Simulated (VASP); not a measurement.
**B8N9 (a cell with a defect): relaxation of the atoms with PBE+D3(BJ)**

System: B8N9 (a cell with a defect).

```
B N
1.0
     0.00000    3.61500    3.61500
     3.61500    0.00000    3.61500
     3.61500    3.61500    0.00000
B N
8 9
Direct
  0.00000 0.00000 0.00000
  0.00000 0.00000 0.50000
  0.00000 0.50000 0.00000
  0.00000 0.50000 0.50000
  0.50000 0.00000 0.00000
  0.50000 0.00000 0.50000
  0.50000 0.50000 0.00000
  0.50000 0.50000 0.50000
  0.12500 0.12500 0.12500
  0.12500 0.12500 0.62500
  0.12500 0.62500 0.12500
  0.12500 0.62500 0.62500
  0.62500 0.12500 0.12500
  0.62500 0.12500 0.62500
  0.62500 0.62500 0.12500
  0.62500 0.62500 0.62500
  0.37686 0.36757 0.38308
```

- Program: VASP 6.6.1
- Task: relaxation of the atoms
- Functional: PBE
- Dispersion: D3(BJ)
- Potentials or basis: VASP PAW PBE potentials, release 64 (B, N)
- Cutoff: 520 eV
- k mesh: 3 × 3 × 3
- Occupations: gaussian, width 0.02 eV
- Spin: collinear spin
- Starting moments: [0.0, 0.0, 0.0, 0.0, 0.0, 0.0, 0.0, 0.0, 0.0, 0.0, 0.0, 0.0, 0.0, 0.0, 0.0, 0.0, 1.0] μB
- Dipole correction: no
- Further INCAR settings: LREAL = Auto; ALGO = Normal; EDIFF = 1e-06; IBRION = 2; EDIFFG = -0.03; NSW = 80

The energy gained by relaxing is 444.3 meV/atom and the ionic steps are 78. The pressure after relaxing is 48.4 GPa and the largest force after relaxing is 0.022 eV/Å. The net moment is 0.78 μB per cell, the site moments are B -0.00, +0.02 (each value once); N +0.00, +0.04, +0.03, +0.23 (each value once) μB and the valence electrons inside the program's atomic spheres are B 2.02, 2.32, 2.31 (each value once); N 3.95, 4.04, 3.98, 4.25 (each value once). The dispersion energy per atom is -0.220 eV.

Forces in eV/Å, atoms in the order of the input:
```
B   -0.004 -0.018 -0.005
B    0.001  0.010 -0.011
B   -0.008 -0.007 -0.003
B   -0.004 -0.004  0.010
B   -0.012  0.013  0.006
B    0.006 -0.003  0.001
B    0.015  0.004 -0.005
B    0.006  0.012 -0.003
N   -0.003  0.006  0.001
N   -0.001  0.004  0.007
N   -0.005 -0.010  0.000
N    0.004  0.001  0.004
N    0.005  0.006  0.003
N   -0.006  0.006 -0.012
N    0.004  0.006  0.012
N    0.004 -0.008  0.001
N   -0.003 -0.021 -0.006
```

Stress tensor (GPa, compression positive):
```
33.12  0.23  0.00
 0.23 76.78  0.10
 0.00  0.10 35.46
```

Step by step:
```
step  energy change (eV)  largest force (eV/Å)  pressure (GPa)
   1              0.0000                6.9681           49.12
   3             -2.5283                0.3993           45.18
   5             -2.5362                0.1513           45.45
   7             -2.5482                0.3981           45.35
   9             -2.8438                4.3751           44.26
  11             -3.0414                6.5006           43.86
  13             -3.0470                6.7551           43.84
  15             -3.0473                6.7635           43.84
  17             -3.0486                6.7963           43.84
  19             -3.0520                6.9227           43.83
  21             -3.0527                7.0058           43.83
  23             -3.0619                7.0095           43.81
  25             -3.1034                7.0234           43.73
  27             -3.2678                7.0343           43.40
  29             -3.8507                6.1570           42.50
  31             -4.0763                4.6184           42.63
  33             -4.3093                4.1222           42.71
  35             -5.2379                5.9874           45.15
  37             -5.7768                3.2705           44.70
  39             -6.8431                2.0466           45.02
  41             -7.0830                1.8154           45.87
  43             -7.2019                2.4450           46.55
  45             -7.2699                0.8001           46.79
  47             -7.3529                0.6297           47.70
  49             -7.2952                2.6346           49.07
  51             -7.4349                0.8816           48.18
  53             -7.4795                0.8634           48.22
  55             -7.5082                0.5026           48.28
  57             -7.5216                0.3136           48.19
  59             -7.5305                0.2617           48.16
  61             -7.5364                0.2644           48.30
  63             -7.5424                0.2957           48.44
  65             -7.5466                0.1762           48.42
  67             -7.5494                0.1605           48.37
  69             -7.5507                0.1285           48.44
  71             -7.5519                0.0995           48.45
  73             -7.5528                0.0640           48.47
  75             -7.5530                0.0761           48.44
  77             -7.5531                0.0359           48.45
  78             -7.5531                0.0220           48.45
```

Final structure:
```
B N
1.0
     0.00000    3.61500    3.61500
     3.61500    0.00000    3.61500
     3.61500    3.61500    0.00000
B N
8 9
Direct
  0.98895 0.01303 0.98972
  0.01496 0.99456 0.49738
  0.98892 0.50838 0.98924
  0.97936 0.51768 0.48489
  0.49659 0.99335 0.01532
  0.46449 0.02531 0.46606
  0.48438 0.51753 0.97955
  0.46538 0.54385 0.46417
  0.11549 0.13420 0.11612
  0.10952 0.14017 0.61218
  0.11041 0.63912 0.11092
  0.10921 0.63833 0.61177
  0.61138 0.14004 0.10996
  0.69697 0.05377 0.69747
  0.61136 0.63832 0.10921
  0.60523 0.64424 0.60545
  0.52427 0.22570 0.52369
```

Levels at points of the mesh, in eV from the Fermi level:
Spin up:
```csv
k point,band 32,band 33,band 34,band 35,band 36,band 37,band 38,band 39
"(0.00, 0.00, 0.00)",-3.29,-2.83,-2.01,-1.99,0.68,2.38,3.13,5.31
```
Spin down:
```tsv
k point	band 32	band 33	band 34	band 35	band 36	band 37
(0.00, 0.00, 0.00)	-3.22	-2.76	-1.38	-1.37	0.71	2.39
```

Wall time 98 min on 2 MPI ranks on Intel(R) Xeon(R) Platinum 8488C (Sapphire Rapids) (shared host), peak memory 0.37 GiB a rank.

Caveat: the k points lie up to 0.50 Å⁻¹ apart; a moment this small can come from the mesh or the smearing.
